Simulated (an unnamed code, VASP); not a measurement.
# One calculation of N, two programs

The input INCAR:

```
PREC = Accurate
ENCUT = 520
EDIFF = 1E-7
ISMEAR = 0
SIGMA = 0.1
LREAL = False
LASPH = True
NELM = 80
ALGO = Normal
ISIF = 2
LWAVE = False
LCHARG = False
LDIPOL = True
IDIPOL = 3
DIPOL = 0.5 0.5 0.666
GGA = PE
IVDW = 12
NBANDS = 12
```

Contents of KPOINTS:

```
Automatic mesh
0
Gamma
  4 4 1
```

The input POSCAR:

```
N
1.0
    5.3951895500      0.0000000000      0.0000000000
   -2.6975947750      4.6723712085      0.0000000000
    0.0000000000      0.0000000000     25.4987269957
N
2
Direct
    0.1666666667      0.3333333333      0.6440882226
    0.1666666667      0.3333333333      0.6880580722
```

Input for the unnamed code:

```yaml
crystal:
  lattice:
    - [5.39518955, 0.0, 0.0]
    - [-2.697594775, 4.6723712085, 0.0]
    - [0.0, 0.0, 25.4987269957]
  atoms:
    - { symbol: "N", position: [0.1666666667, 0.3333333333, 0.6440882226] }
    - { symbol: "N", position: [0.1666666667, 0.3333333333, 0.6880580722] }
basis:
  ecutwfc: 420
kpoints:
  mp_grid: { grid: [4, 4, 1] }
hamiltonian:
  xc: pbe
  dispersion: d3bj
scf:
  occupations: { method: gaussian, width: 0.1 }
output:
  forces: true
  eigenvalues: true
  write_density: true
  volumetric_format: npy
efield:
  axis: 3
  dipole_correction: true
  ramp_width: 0.04
```

Alike in both runs: task single point; functional PBE; dispersion D3(BJ); k mesh 4 × 4 × 1; occupations gaussian, width 0.1 eV; no spin polarisation.

```csv
,VASP,unnamed code
version,VASP 6.6.1,unnamed code
potentials or method,"VASP PAW PBE potentials, release 64 (N)","scalar-relativistic, plane waves, PAW"
plane-wave cutoff (eV),520,420
valence electrons in the cell,10,10
```

|  | VASP | unnamed code | unnamed code less VASP |
| --- | --- | --- | --- |
| gap on the k mesh at the Fermi level (eV) | 7.88 | 7.92 | +0.039 |
| rms of the force components (eV/Å) | 0.670 | 1.436 | +0.7665 |

Atom by atom the forces differ by 0.766 eV/Å (rms over components). One of these differences is far larger than is usual between the two programs; its cause wasn't traced.

Noted on VASP's run: the standard files for N, O and F lose accuracy on very short bonds.

Cost of the runs:

- unnamed code: 1.5 s of wall time on 4 threads of an Intel Xeon Platinum 8488C (Sapphire Rapids), started by `dft run input.yaml --threads 4 --pin off --max-ram 10240MiB --backend cpu --events-out ev --progress --plain --runs-dir out`.

Each run was timed once on a host shared with other jobs, which can slow it. A run may also have computed things that aren't shown. The unnamed code was a development build. These times show the scale of the cost.
